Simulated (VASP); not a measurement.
Crystal: Ca.

```
Ca
1.0
     3.63000    0.00000    0.00000
     0.00000    3.63000    0.00000
     0.00000    0.00000    3.63000
Ca
1
Direct
  0.00000 0.00000 0.00000
```

This isn't the form of Ca at room conditions, which is fcc.

| Item | Value |
| --- | --- |
| Program | VASP 6.6.1 |
| Task | relaxation of cell and atoms |
| Functional | LDA |
| Potentials or basis | VASP PAW LDA potentials, release 64 (Ca_sv) |
| Cutoff | 500 eV |
| k mesh | 6 × 6 × 6 |
| Occupations | gaussian, width 0.1 eV |
| Spin | no spin polarisation |

At the start: pressure -2.2 GPa; volume 47.83 Å³/atom.

Problem. Where does the relaxation end?

Solution. Over 5 steps the energy falls by 66.8 meV/atom and the volume is 39.08 Å³/atom (-18.3 %); space group Pm-3m (No. 221, to 0.1 Å) before and after.

The path:
```tsv
step	energy change (eV)	largest force (eV/Å)	pressure (GPa)	volume (Å³)
1	0.0000	0.0000	-2.19	47.83
2	-0.0491	0.0000	-1.29	43.44
3	-0.0654	0.0000	-0.35	40.30
4	-0.0667	0.0000	-0.06	39.28
5	-0.0668	0.0000	0.00	39.08
```

Final structure:
```cif
data_structure
_symmetry_space_group_name_H-M 'P 1'
_symmetry_Int_Tables_number 1
_cell_length_a 3.3934
_cell_length_b 3.3934
_cell_length_c 3.3934
_cell_angle_alpha 90.000
_cell_angle_beta 90.000
_cell_angle_gamma 90.000
_cell_volume 39.08
loop_
_atom_site_label
_atom_site_type_symbol
_atom_site_fract_x
_atom_site_fract_y
_atom_site_fract_z
_atom_site_occupancy
Ca1 Ca 0.00000 0.00000 0.00000 1
```

Caveat: the volume moved by over 15 % at a fixed basis, so the end points are rough.

Time and hardware: the LDA cell relaxation behind this took 24 s on one MPI rank of Intel Xeon (Emerald Rapids). The command was `mpirun -np 1 vasp_std > vasp.out`. The host was shared with other jobs.
